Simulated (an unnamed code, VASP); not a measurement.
**Two plane-wave programs on LiAu4Se4Cl4O12**

```
Li Se Au Cl O
1.0
     4.74107    0.00000    0.00000
    -0.33788   10.10995    0.00000
    -0.53661   -1.47789   10.80753
Li Se Au Cl O
1 4 4 4 12
Direct
  0.56930 0.52606 0.00795
  0.27568 0.13130 0.26700
  0.85926 0.27975 0.88422
  0.14620 0.72615 0.11550
  0.73320 0.86640 0.72882
  0.99278 0.40845 0.17631
  0.99996 0.00075 0.99764
  0.02332 0.59193 0.82280
  0.00319 0.99811 0.49723
  0.66844 0.51060 0.67645
  0.34360 0.48864 0.32409
  0.73183 0.80308 0.44169
  0.27732 0.19226 0.55196
  0.33872 0.04244 0.12358
  0.30549 0.66299 0.97820
  0.97983 0.22090 0.23043
  0.88947 0.82348 0.06135
  0.89751 0.59579 0.12724
  0.11219 0.17811 0.93580
  0.70478 0.34471 0.02287
  0.03154 0.77945 0.76767
  0.07900 0.99894 0.31667
  0.11492 0.40608 0.87182
  0.66364 0.95592 0.87111
  0.92548 0.99896 0.67779
```

Alike in both runs: task electric field gradients; functional PBE; k mesh 7 × 3 × 3; occupations fermi-dirac, width 0.05 eV; no spin polarisation.

```csv
,VASP,unnamed code
version,VASP 6.6.1,unnamed code
potentials or method,"VASP PAW PBE potentials, release 64 (Li_sv, Se, Au, Cl, O)","plane-wave PAW, scalar-relativistic"
plane-wave cutoff (eV),650,420
valence electrons in the cell,171,243
```

|  | VASP | unnamed code | unnamed code less VASP |
| --- | --- | --- | --- |
| pressure (GPa) | -0.5 | -0.7 | -0.17 |
| traceless stress, the component that is largest in VASP (GPa) | 0.29 | 0.30 | +0.011 |
| rms of the force components (eV/Å) | 0.070 | 0.089 | +0.0195 |
| size of Vzz on the site where it differs most (V/Å²) | 219.4 | 39.8 | -179.59 |

Atom by atom the forces differ by 0.078 eV/Å (rms over components). VASP's potentials hold 171 valence electrons a cell and the unnamed code's 243, so a difference there can come from the potentials and not from the codes.

Spin-orbit coupling is off throughout.

How long it took:

|  | VASP | unnamed code |
| --- | --- | --- |
| wall time | not given | 9.4 min |
| run on | 4 cores (one MPI rank each) | 2 threads |
| processor | Intel Xeon 6975P-C (Granite Rapids) | Intel Xeon at 2.5 GHz (Skylake/Cascade Lake) |
| launch command | `mpirun -np 4 vasp_std > vasp.out` | `dft run input.yaml --threads 2 --pin off --max-ram 5120MiB --backend cpu --events-out ev --progress --plain --runs-dir out` |

Each run was timed once on a host shared with other jobs, which can slow it. A run may also have computed things that aren't shown. The unnamed code was a development build.
